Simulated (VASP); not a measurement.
Cr: single point with PBE

The system is Cr.

```
Cr
1.0
     2.48574    0.00000    0.00000
    -1.24287    2.15271    0.00000
     0.00000    0.00000    4.45398
Cr
2
Cartesian
  0.0000 1.4351 1.1135
  1.2429 0.7176 3.3405
```

This isn't the form of Cr at room conditions, which is bcc.

```
Program                : VASP 6.6.1
Task                   : single point
Functional             : PBE
Potentials or basis    : VASP PAW PBE potentials, release 64 (Cr_pv)
Cutoff                 : 500 eV
k mesh                 : 7 × 7 × 4
Occupations            : fermi-dirac, width 0.1 eV
Spin                   : collinear spin, antiferromagnetic start
Starting moments       : [1.5, -1.5] μB
Dipole correction      : no
Further INCAR settings : ALGO = Normal; EDIFF = 1e-06; NBANDS = 23
```

```yaml
Pressure: 0.0 GPa
Band_gap_on_the_k_mesh: zero (filled and empty bands overlap)
Net_moment: 0.00 μB per cell
Valence_electrons_inside_the_program's_atomic_spheres: Cr 11.02
```

Stress tensor (GPa, compression positive):
```
0.00 0.00 0.00
0.00 0.00 0.00
0.00 0.00 0.12
```

Levels at points of the mesh, in eV from the Fermi level:
Spin up:
| k point | band 8 | band 9 | band 10 | band 11 | band 12 | band 13 | band 14 | band 15 | band 16 | band 17 |
| --- | --- | --- | --- | --- | --- | --- | --- | --- | --- | --- |
| (0.00, 0.00, 0.00) | -4.03 | -1.20 | -0.34 | -0.34 | -0.24 | -0.01 | -0.01 | 1.10 | 1.10 | 2.20 |
| (0.00, 0.00, 0.50) | -5.60 | -1.59 | -1.59 | -0.31 | -0.31 | -0.31 | -0.31 | 1.81 | 1.81 | 1.81 |
Spin down:
| k point | band 9 | band 10 | band 11 | band 12 | band 13 | band 14 | band 15 | band 16 |
| --- | --- | --- | --- | --- | --- | --- | --- | --- |
| (0.00, 0.00, 0.00) | -1.20 | -0.34 | -0.34 | -0.24 | -0.01 | -0.01 | 1.10 | 1.10 |
| (0.00, 0.00, 0.50) | -1.59 | -1.59 | -0.31 | -0.31 | -0.31 | -0.31 | 1.81 | 1.81 |

Wall time 31 s on 1 thread of Intel(R) Xeon(R) Processor (Emerald Rapids), with other jobs on the host, peak memory 0.14 GiB.

Caveat: the k points lie up to 0.42 Å⁻¹ apart, too coarse for converged energies and pressures of a metal; an empty level that is flat over the whole mesh can mark a ghost state of the potentials, or a narrow d or f band; the moments typed at the start vanished in this run.
